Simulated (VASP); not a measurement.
# ZnS (F-43m) in VASP: single point with r2SCAN

Aim: the single point of ZnS with r2SCAN.

Everything below comes from runs of VASP 6.6.1. Logs are shortened: lines on timing, memory, paths and dates and some standing lists are left out, and cuts for length are marked.

## (1) The cell of the first run

Symmetry: F-43m, No. 216, cubic system. Conventional cell: a = 5.390 Å, b = 5.390 Å, c = 5.390 Å, α = 90.00°, β = 90.00°, γ = 90.00°. Within 3.1 Å of Zn (site symmetry -43m) lie 4 S at 2.33 Å. S (site symmetry -43m) has 4 Zn at 2.33 Å within 3.1 Å.

## (2) Single point, r2SCAN

The input, POSCAR:

```
ZnS
1.0
    0.0000000000      2.6951692823      2.6951692823
    2.6951692823      0.0000000000      2.6951692823
    2.6951692823      2.6951692823      0.0000000000
Zn S
1 1
Direct
    0.0000000000      0.0000000000      0.0000000000
    0.7500000000      0.7500000000      0.7500000000
```

The input, INCAR.step1:

```
SYSTEM = ZnS
ALGO = Normal
EDIFF = 1E-5
ENCUT = 550
GGA = PE
GGA_COMPAT = .FALSE.
ISMEAR = 0
LASPH = .TRUE.
LCHARG = .FALSE.
LREAL = .FALSE.
LWAVE = .TRUE.
NBANDS = 16
NELM = 120
PREC = Accurate
SIGMA = 0.02
```

The input, INCAR.step2:

```
SYSTEM = ZnS
ALGO = Normal
EDIFF = 1E-6
ENCUT = 550
GGA_COMPAT = .FALSE.
ISIF = 2
ISMEAR = 0
ISTART = 1
LASPH = .TRUE.
LCHARG = .FALSE.
LMIXTAU = .TRUE.
LREAL = .FALSE.
LWAVE = .FALSE.
METAGGA = R2SCAN
NBANDS = 16
NELM = 120
PREC = Accurate
SIGMA = 0.02
```

The input, KPOINTS:

```
k-points
0
G
  8 8 8
  0 0 0
```

Potentials or basis: VASP PAW PBE potentials, release 64 (Zn, S).

Run with:

```console
> cat potpaw_PBE.64/Zn/POTCAR potpaw_PBE.64/S/POTCAR > POTCAR
> cp INCAR.step1 INCAR
> mpirun -np 1 vasp_std > vasp.out
> cp INCAR.step2 INCAR
> mpirun -np 1 vasp_std > vasp.out
```

OUTCAR:

```text
SYSTEM = ZnS
   EDIFF = 1E-6
   ENCUT = 550
   ISIF = 2
   ISMEAR = 0
   ISTART = 1
   LASPH = .TRUE.
   LREAL = .FALSE.
   METAGGA = R2SCAN
   NELM = 120
   PREC = Accurate

 ion  position               nearest neighbor table
   1  0.000  0.000  0.000-   2 2.33   2 2.33   2 2.33   2 2.33
   2  0.750  0.750  0.750-   1 2.33   1 2.33   1 2.33   1 2.33

  LATTYP: Found a face centered cubic cell.
 ALAT       =     5.3903385646

  Lattice vectors:

 A1 = (   0.0000000000,   2.6951692823,   2.6951692823)
 A2 = (   2.6951692823,   0.0000000000,   2.6951692823)
 A3 = (   2.6951692823,   2.6951692823,   0.0000000000)

Analysis of symmetry for initial positions (statically):
=====================================================================
 Subroutine PRICEL returns:
 Original cell was already a primitive cell.

 Routine SETGRP: Setting up the symmetry group for a
 face centered cubic supercell.

 Subroutine GETGRP returns: Found 24 space group operations
 (whereof 24 operations were pure point group operations)
 out of a pool of 48 trial point group operations.

The static configuration has the point symmetry T_d .

Analysis of symmetry for dynamics (positions and initial velocities):
=====================================================================
 Subroutine PRICEL returns:
 Original cell was already a primitive cell.

 Routine SETGRP: Setting up the symmetry group for a
 face centered cubic supercell.

 Subroutine GETGRP returns: Found 24 space group operations
 (whereof 24 operations were pure point group operations)
 out of a pool of 48 trial point group operations.

The dynamic configuration has the point symmetry T_d .

 Subroutine INISYM returns: Found 24 space group operations
 (whereof 24 operations are pure point group operations),
 and found     1 'primitive' translations

----------------------------------------------------------------------------------------

                                     Primitive cell

  volume of cell :      39.1551

  direct lattice vectors                    reciprocal lattice vectors
     0.000000000  2.695169282  2.695169282    -0.185517104  0.185517104  0.185517104
     2.695169282  0.000000000  2.695169282     0.185517104 -0.185517104  0.185517104
     2.695169282  2.695169282  0.000000000     0.185517104  0.185517104 -0.185517104

  length of vectors
     3.811544952  3.811544952  3.811544952     0.321325050  0.321325050  0.321325050

  position of ions in fractional coordinates (direct lattice)
     0.000000000  0.000000000  0.000000000
     0.750000000  0.750000000  0.750000000

  ion indices of the primitive-cell ions
   primitive index   ion index
                 1           1
                 2           2

----------------------------------------------------------------------------------------

 KPOINTS: k-points

Automatic generation of k-mesh.
 Grid dimensions read from file:
 generate k-points for:    8    8    8

 Generating k-lattice:

  Cartesian coordinates                     Fractional coordinates (reciprocal lattice)
    -0.023189638  0.023189638  0.023189638     0.125000000  0.000000000  0.000000000
     0.023189638 -0.023189638  0.023189638     0.000000000  0.125000000  0.000000000
     0.023189638  0.023189638 -0.023189638     0.000000000  0.000000000  0.125000000

  Length of vectors
     0.040165631  0.040165631  0.040165631

  Shift w.r.t. Gamma in fractional coordinates (k-lattice)
     0.000000000  0.000000000  0.000000000

 Subroutine IBZKPT returns following result:
 ===========================================

 Found     29 irreducible k-points:

 Following reciprocal coordinates:
            Coordinates               Weight
  0.000000  0.000000  0.000000      1.000000
  0.125000  0.000000  0.000000      8.000000
  0.250000  0.000000  0.000000      8.000000
  0.375000  0.000000  0.000000      8.000000
  0.500000  0.000000  0.000000      4.000000
  0.125000  0.125000  0.000000      6.000000
[... 16 lines left out ...]
  0.500000  0.250000  0.125000     48.000000
 -0.375000  0.250000  0.125000     24.000000
 [... further k-points ...]
   k-points           NKPTS =     29   k-points in BZ     NKDIM =     29   number of bands    NBANDS=     16
   number of dos      NEDOS =    301   number of ions     NIONS =      2
   total plane-waves  NPLWV =  27000
   dimension x,y,z NGX =    30 NGY =   30 NGZ =   30
   dimension x,y,z NGXF=    60 NGYF=   60 NGZF=   60
   ions per type =               1   1
   NGX,Y,Z   is equivalent  to a cutoff of  13.08, 13.08, 13.08 a.u.
   NGXF,Y,Z  is equivalent  to a cutoff of  26.17, 26.17, 26.17 a.u.
 SYSTEM =  ZnS
   PREC   = accura    normal or accurate (medium, high low for compatibility)
   ISTART =      1    job   : 0-new  1-cont  2-samecut
   ICHARG =      0    charge: 1-file 2-atom 10-const
   ISPIN  =      1    spin polarized calculation?
   LNONCOLLINEAR =      F non collinear calculations
   LSORBIT =      F    spin-orbit coupling
   LASPH  =      T    aspherical Exc in radial PAW
   ENCUT  =  550.0 eV  40.42 Ry    6.36 a.u.   7.29  7.29  7.29*2*pi/ulx,y,z
   NELM   =    120;   NELMIN=  2; NELMDL=  0     # of ELM steps
   EDIFF  = 0.1E-05   stopping-criterion for ELM
   LREAL  =      F    real-space projection
   EDIFFG = 0.1E-04   stopping-criterion for IOM
   NSW    =      0    number of steps for IOM
   IBRION =     -1    ionic relax: 0-MD 1-quasi-New 2-CG
   NFREE  =      0    steps in history (QN), initial steepest desc. (CG)
   ISIF   =      2    stress and relaxation
   ISYM   =      2    0-nonsym 1-usesym 2-fastsym
   POTIM  = 0.5000    time-step for ionic-motion
   TEBEG  =    0.0;   TEEND  =   0.0 temperature during run
   PSTRESS=    0.0 pullay stress
   NELECT =      18.0000    total number of electrons
   NUPDOWN=      -1.0000    fix difference up-down
   EMIN   =  10.00;   EMAX   =-10.00  energy-range for DOS
   EFERMI =   0.00;   METHOD = LEGACY
   ISMEAR =     0;   SIGMA  =   0.02  broadening in eV -4-tet -1-fermi 0-gaus
   EFERMI_NEDOS =   21; number of points for ismear=-14 and -15
   IALGO  =     38    algorithm
   IMIX   =      4    mixing-type and parameters
     AMIX     =   0.40;   BMIX     =  1.00
     AMIX_MAG =   1.60;   BMIX_MAG =  1.00
  volume/ion in A,a.u.               =      19.58       132.12
  Fermi-wavevector in a.u.,A,eV,Ry     =   1.263484  2.387638 21.720217  1.596391
  Thomas-Fermi vector in A             =   2.396838
   LORBIT       =      0    0 simple, 1 ext, 2 COOP (PROOUT), +10 PAW based schemes
   METAGGA = R2SCAN    functional components
   LHFCALC =     F    Hartree Fock is set to
   AEXX    =    0.0000 exact exchange contribution
   IVDW    =     0    specifies the selected vdW correction
   LEPSILON=     F    determine dielectric tensor
   LRPA    =     F    only Hartree local field effects (RPA)
 non-spin polarized calculation
 Gauss-broadening in eV      SIGMA  =   0.02
  energy-cutoff  :      550.00
  volume of cell :       39.16
 maximum number of plane-waves:      1162
 NGX is ok and might be reduce to    30

 number of electron      18.0000017 magnetization

 Free energy of the ion-electron system (eV)
  ---------------------------------------------------
  ext. energy  EPLUGINS =         0.00000000
  ---------------------------------------------------
  free energy    TOTEN  =       -18.86636243 eV

  energy without entropy =      -18.86636243  energy(sigma->0) =      -18.86636243

 E-fermi :   2.0713     XC(G=0): -10.3226

 val. band max:        1.9023866792   @ k =   0.0000   0.0000   0.0000
 cond. band min:       4.6125748220   @ k =   0.0000   0.0000   0.0000
 fundamental gap:      2.7101881428
 Fermi energy:         2.0713012297

 k-point     1 :       0.0000    0.0000    0.0000
  band No.  band energies     occupation
      1     -11.8277      2.00000
      2      -4.6272      2.00000
      3      -4.6272      2.00000
      4      -4.6272      2.00000
      5      -4.0719      2.00000
      6      -4.0719      2.00000
[... 8 lines left out ...]
     15      14.2151      0.00000
     16      14.4881      0.00000

 k-point     2 :       0.1250    0.0000    0.0000
  band No.  band energies     occupation
      1     -11.7067      2.00000
      2      -4.6241      2.00000
      3      -4.6047      2.00000
      4      -4.6047      2.00000
      5      -4.0735      2.00000
      6      -4.0735      2.00000
[... 8 lines left out ...]
     15      13.6016      0.00000
     16      15.2881      0.00000

 k-point     3 :       0.2500    0.0000    0.0000
  band No.  band energies     occupation
      1     -11.3908      2.00000
      2      -4.5705      2.00000
      3      -4.5548      2.00000
      4      -4.5548      2.00000
      5      -4.0703      2.00000
      6      -4.0703      2.00000
[... 8 lines left out ...]
     15      13.4115      0.00000
     16      14.7184      0.00000

 k-point     4 :       0.3750    0.0000    0.0000
  band No.  band energies     occupation
      1     -11.0326      2.00000
      2      -4.5139      2.00000
      3      -4.5139      2.00000
      4      -4.3389      2.00000
      5      -4.0536      2.00000
      6      -4.0536      2.00000
[... 8 lines left out ...]
     15      14.6028      0.00000
     16      14.6028      0.00000
[... 324 lines left out ...]
 k-point    22 :       0.3750    0.2500    0.1250
  band No.  band energies     occupation
      1     -11.1432      2.00000
      2      -4.5942      2.00000
      3      -4.4835      2.00000
      4      -4.4559      2.00000
      5      -4.0956      2.00000
      6      -4.0328      2.00000
[... 8 lines left out ...]
     15      15.3568      0.00000
     16      17.7429      0.00000

 k-point    23 :       0.5000    0.2500    0.1250
  band No.  band energies     occupation
      1     -10.8439      2.00000
      2      -4.5028      2.00000
      3      -4.4480      2.00000
      4      -4.2910      2.00000
      5      -4.0542      2.00000
      6      -4.0026      2.00000
[... 8 lines left out ...]
     15      16.4577      0.00000
     16      16.9752      0.00000

 k-point    24 :      -0.3750    0.2500    0.1250
  band No.  band energies     occupation
      1     -10.7099      2.00000
      2      -4.4850      2.00000
      3      -4.4256      2.00000
      4      -4.1322      2.00000
      5      -4.0605      2.00000
      6      -3.8026      2.00000
[... 8 lines left out ...]
     15      16.0815      0.00000
     16      16.9498      0.00000

 [... further k-points ...]

------------------------ aborting loop because EDIFF is reached ----------------------------------------

  FORCE on cell =-STRESS in cart. coord.  units (eV):
  Direction    XX          YY          ZZ          XY          YZ          ZX
  --------------------------------------------------------------------------------------
  -------------------------------------------------------------------------------------
  Total       -0.0158244     -0.0158244     -0.0158244      0.0000000     -0.0000000      0.0000000
  in kB       -0.6475135     -0.6475135     -0.6475135      0.0000000     -0.0000000      0.0000000
  external PRESSURE =      -0.6475135 kB  Pullay stress =       0.0000000 kB

 VOLUME and BASIS-vectors are now :
 -----------------------------------------------------------------------------
  energy-cutoff  :      550.00
  volume of cell :       39.16
      direct lattice vectors                 reciprocal lattice vectors
     0.000000000  2.695169282  2.695169282    -0.185517104  0.185517104  0.185517104
     2.695169282  0.000000000  2.695169282     0.185517104 -0.185517104  0.185517104
     2.695169282  2.695169282  0.000000000     0.185517104  0.185517104 -0.185517104

 POSITION                                       TOTAL-FORCE (eV/Angst)
 -----------------------------------------------------------------------------------
      0.00000      0.00000      0.00000        -0.000000     -0.000000     -0.000000
      4.04275      4.04275      4.04275         0.000000      0.000000      0.000000
 -----------------------------------------------------------------------------------
    total drift:                                0.000001      0.000001      0.000001

  FREE ENERGIE OF THE ION-ELECTRON SYSTEM (eV)
  ---------------------------------------------------
  free  energy   TOTEN  =       -18.8663624339 eV

  energy  without entropy=      -18.8663624339  energy(sigma->0) =      -18.86636243
```

Run time: 90 s. Hardware: 1 thread of Intel Xeon 8481C, shared host; peak memory 0.18 GiB.

Results:

* Free energy: -18.8664 eV
* Pressure: -0.1 GPa
* Band gap on the k mesh: 2.71 eV

Levels at points of the mesh, in eV from the valence-band top:
| k point | band 7 | band 8 | band 9 | band 10 | band 11 | band 12 |
| --- | --- | --- | --- | --- | --- | --- |
| (0.00, 0.00, 0.00) | 0.00 | 0.00 | 0.00 | 2.71 | 6.90 | 6.90 |
| (0.50, 0.00, 0.00) | -5.45 | -0.90 | -0.90 | 3.83 | 7.39 | 7.39 |
| (0.50, 0.50, 0.00) | -4.64 | -2.31 | -2.31 | 3.71 | 4.48 | 11.82 |

Caveat: the PAW data sets were made with another functional, which shifts forces and pressure a little.
